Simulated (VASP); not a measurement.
Here is a VASP 6.6.1 calculation.

INCAR

```
PREC = Accurate
ENCUT = 520
EDIFF = 1E-7
ISMEAR = 0
SIGMA = 0.1
LREAL = False
LASPH = True
NELM = 80
ALGO = Normal
ISIF = 2
LWAVE = False
LCHARG = False
GGA = PE
NBANDS = 30
```

KPOINTS

```
regular mesh
0
Gamma
  4 6 4
```

File POSCAR:

```
NaB
1.0
    6.1163073127      0.0000000000     -0.5503485077
    0.0000000000      3.3623679853      0.0000000000
   -2.5623840682      0.0000000000      6.9680858759
Na B
4 4
Direct
    0.7391767459      0.5000000000      0.8725726216
    0.2607869165      0.5000000000      0.6274116174
    0.7340891058      0.5000000000      0.3061025497
    0.2659358140      0.5000000000      0.1939110767
    0.4142170496      0.0000000000      0.9723674133
    0.1323814267      0.0000000000      0.8400583370
    0.5857928862      0.0000000000      0.5276255299
    0.8676200552      0.0000000000      0.6599508544
```

Potentials or basis: VASP PAW PBE potentials, release 64 (Na_pv, B).

Run with:

```bash
$ cat potpaw_PBE.64/Na_pv/POTCAR potpaw_PBE.64/B/POTCAR > POTCAR
$ mpirun -np 1 vasp_std > vasp.out
```

Estimate the largest force.

0.015 eV/Å.

Predict the band gap on the k mesh.

zero (band 20 reaches 2.20 eV, above the bottom of band 21 at 0.92 eV).

Stress tensor (GPa, compression positive):
```
 0.19  0.00 -0.15
 0.00  0.18  0.00
-0.15  0.00  0.18
```

The PBE single point behind this (8 atoms in its input) took 3.8 min (wall time) on one MPI rank of AMD EPYC 7R43 (Zen 3). The host was shared with other jobs, which can slow a run.
